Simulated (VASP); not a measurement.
Wanted: the native input for a VASP 6.6.1 run.

```
Task                   : single point
Functional             : PBE
Potentials or basis    : VASP PAW PBE potentials, release 64 (Zn)
Cutoff                 : 500 eV
k mesh                 : 18 × 18 × 18
Occupations            : methfessel-paxton, width 0.1 eV
Spin                   : no spin polarisation
Dipole correction      : no
Further INCAR settings : ALGO = Normal; EDIFF = 1e-06; NBANDS = 12
```

The structure of Zn lies in POSCAR:

```
Zn
1.0
   -1.5549433423      1.5549433423      1.5549433423
    1.5549433423     -1.5549433423      1.5549433423
    1.5549433423      1.5549433423     -1.5549433423
Zn
1
Direct
    0.0000000000      0.0000000000      0.0000000000
```

This isn't the form of Zn at room conditions, which is hcp.

The input as run:

INCAR

```
  PREC = Accurate
  ENCUT = 500
  EDIFF = 1E-6
  ISMEAR = 1
  SIGMA = 0.1
  LREAL = False
  LASPH = True
  NELM = 120
  ALGO = Normal
  ISIF = 2
  LWAVE = False
  LCHARG = True
  GGA = PE
  LELF = True
  LVHAR = True
  NBANDS = 12
  GGA_COMPAT = False
```

KPOINTS

```
Automatic mesh
0
Gamma
  18 18 18
```

Potentials or basis: VASP PAW PBE potentials, release 64 (Zn).

Run with:

```sh
$ cat potpaw_PBE.64/Zn/POTCAR > POTCAR
$ mpirun -np 1 vasp_std > vasp.out
```

Results of the run:

The pressure is 1.9 GPa and the band gap on the k mesh is zero (bands 6 and 7 overlap by 5.18 eV).

It took 14 s on 1 thread of Intel Xeon 8481C (shared host), peak memory 0.15 GiB.
